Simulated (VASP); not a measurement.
# Te2O: relaxation of cell and atoms with PBE

The system is Te2O.

```xyz
3
Lattice="4.1896 0.0000 0.0000 -2.0948 3.6283 0.0000 0.0000 0.0000 4.5237" Properties=species:S:1:pos:R:3 pbc="T T T"
Te    0.0000    2.4189    2.2618
Te    2.0948    1.2094    2.2618
O     0.0000    0.0000    0.0000
```

| Quantity | Value |
| --- | --- |
| Program | VASP 6.6.1 |
| Task | relaxation of cell and atoms |
| Functional | PBE |
| Potentials or basis | VASP PAW PBE potentials, release 64 (Te, O) |
| Cutoff | 600 eV |
| k mesh | 6 × 6 × 4 |
| Occupations | gaussian, width 0.1 eV |
| Spin | no spin polarisation |
| Dipole correction | no |
| Further INCAR settings | ALGO = Normal; EDIFF = 1e-07; IBRION = 2; EDIFFG = -0.04; NSW = 90; ISIF = 3 |

| Item | Value |
| --- | --- |
| Relaxed volume | 21.75 Å³/atom |
| Relaxed cell | a = 4.903 Å, b = 4.903 Å, c = 3.133 Å, α = 90.00°, β = 90.00°, γ = 120.00° |
| Space group after relaxing (to 0.1 Å) | P6/mmm (No. 191) |
| Energy gained by relaxing | 1536.3 meV/atom |
| Ionic steps | 15 |
| Pressure after relaxing | 0.0 GPa |
| Band gap on the k mesh | zero (bands 9 and 10 overlap by 2.65 eV) |

The path:
```
step  energy change (eV)  largest force (eV/Å)  pressure (GPa)  volume (Å³)
   1              0.0000                0.0000           33.32        68.77
   2             -1.5742                0.0000          -10.68       120.98
   3             -3.3544                0.0000           -3.84        92.43
   4             -3.3590                0.0000           -3.39        91.67
   5             -3.3596                0.0000           -2.98        91.00
   6             -3.6249                0.0000           -3.24        85.22
   7             -4.0253                0.0000           -3.19        76.85
   8             -4.4035                0.0000            6.78        60.35
   9             -4.4273                0.0000           -2.54        70.28
  10             -4.6036                0.0000            0.06        65.30
  11             -4.6068                0.0000            0.81        64.50
  12             -4.6050                0.0000           -0.30        65.50
  13             -4.6083                0.0000            0.35        64.90
  14             -4.6086                0.0000           -0.23        65.48
  15             -4.6089                0.0000            0.00        65.24
```

Final structure:
```
Te O
1.0
     4.90342    0.00000    0.00000
    -2.45171    4.24649    0.00000
     0.00000    0.00000    3.13307
Te O
2 1
Direct
  0.33333 0.66667 0.50000
  0.66667 0.33333 0.50000
  0.00000 0.00000 0.00000
```

Levels at points of the mesh, in eV from the Fermi level:
```tsv
k point	band 5	band 6	band 7	band 8	band 9	band 10	band 11	band 12	band 13
(0.00, 0.00, 0.00)	-5.10	-2.62	-2.62	-0.42	1.59	2.11	2.11	4.75	6.01
(0.50, 0.00, 0.00)	-3.04	-0.95	-0.45	-0.02	1.28	1.92	2.20	3.17	6.66
(0.00, 0.00, 0.50)	-3.69	-3.69	-2.60	-1.30	-1.06	-1.06	1.09	1.09	4.40
(0.50, 0.00, 0.50)	-4.36	-4.25	-2.95	-1.25	-0.15	0.25	2.66	3.77	4.98
```

It took 6.4 min on 1 thread of Intel Xeon 8481C, on a shared host, peak memory 0.24 GiB.

Caveat: a cell axis changed by over 15 % at a fixed basis, so the end point is rough; spin-orbit coupling is left out, which moves the levels of the heavy elements.
